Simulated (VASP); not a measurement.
Here is a VASP 6.6.1 calculation.

File INCAR:

```
  PREC = Accurate
  ENCUT = 520
  EDIFF = 1E-6
  ISMEAR = -1
  SIGMA = 0.01
  LREAL = False
  LASPH = True
  NELM = 120
  ALGO = Normal
  ISIF = 2
  LWAVE = False
  LCHARG = False
  GGA = PE
  NELECT = 126.0
  NBANDS = 80
  GGA_COMPAT = False
```

KPOINTS

```
regular mesh
0
Gamma
  1 1 1
```

File POSCAR:

```
BeSi10N16
1.0
    7.6633883300      0.0000000000      0.0000000000
   -3.8316941700      6.6366889800      0.0000000000
    0.0000000000      0.0000000000      5.8522780000
Si Be N
10 1 16
Direct
    0.2128528846      0.8263739670      0.3795551066
    0.8081315926      0.5778248780      0.1274206386
    0.1845900145      0.4106702918      0.3610418029
    0.5880360859      0.7653640264      0.3755151413
    0.7652795177      0.1697139949      0.1204826565
    0.2182790752      0.8432114292      0.8744024122
    0.8138381398      0.5795566150      0.6255135180
    0.1827591626      0.4162220059      0.8823359041
    0.5703356579      0.7374916942      0.8807949657
    0.7745245275      0.1731952489      0.6262472494
    0.4518268307      0.2120230441      0.2588306639
    0.3272502639      0.6718312420      0.3765367947
    0.6690788322      0.3225421602      0.1423155223
    0.9524077775      0.6628730099      0.3734747392
    0.2851490085      0.9614247435      0.1346617505
    0.6860670782      0.7229651735      0.1312403478
    0.3613060849      0.3563746933      0.2673297475
    0.0238763115      0.3292549955      0.1192291275
    0.7041576520      0.0284864939      0.3748461710
    0.3195406805      0.6787932979      0.8693580517
    0.6903702266      0.3321442374      0.6205523729
    0.9514184924      0.6640510070      0.8801437662
    0.2586652781      0.9510076514      0.6210291104
    0.6636470532      0.6981217613      0.6236716711
    0.3819906445      0.3900336460      0.9686703195
    0.0547035460      0.3115216046      0.6213042169
    0.7025115087      0.0222879210      0.8727866311
```

Potentials or basis: VASP PAW PBE potentials, release 64 (Si, Be, N).

The run is started by

```sh
$ cat potpaw_PBE.64/Si/POTCAR potpaw_PBE.64/Be/POTCAR potpaw_PBE.64/N/POTCAR > POTCAR
$ mpirun -np 1 vasp_gam > vasp.out
```

Question: Estimate the largest force.

Answer: 1.507 eV/Å.

Forces on the atoms (eV/Å):
```
Si   0.013  0.000  0.105
Si  -0.007  0.074  0.049
Si  -0.220 -0.001 -0.247
Si   0.014 -0.083  0.041
Si  -0.052 -0.020  0.007
Si   0.073  0.070  0.114
Si   0.059  0.024  0.105
Si  -0.049  0.023  0.207
Si   0.032  0.419  0.164
Si   0.012 -0.003  0.060
Be  -0.342 -0.488 -1.385
N    0.040  0.006  0.094
N    0.231 -0.037 -0.189
N    0.026  0.065  0.042
N    0.296  0.064  0.023
N    0.094  0.205  0.108
N   -0.139  0.061 -1.198
N   -0.268  0.103  0.063
N    0.058  0.029  0.082
N    0.017 -0.008  0.028
N    0.084  0.009  0.140
N    0.014  0.166  0.074
N   -0.092  0.087  0.107
N   -0.127 -0.269  0.197
N   -0.173 -0.352  1.179
N    0.332 -0.105  0.027
N    0.073 -0.039  0.002
```

Caveat: the k points lie up to 1.07 Å⁻¹ apart, too coarse for converged energies, forces and pressures; the cell carries a net charge on a neutralising background, which shifts energy and pressure.

Run time: the PBE single point behind this (27 atoms in its input) took 50 s of wall time on one MPI rank of Intel Xeon (Emerald Rapids). The host was shared with other jobs.
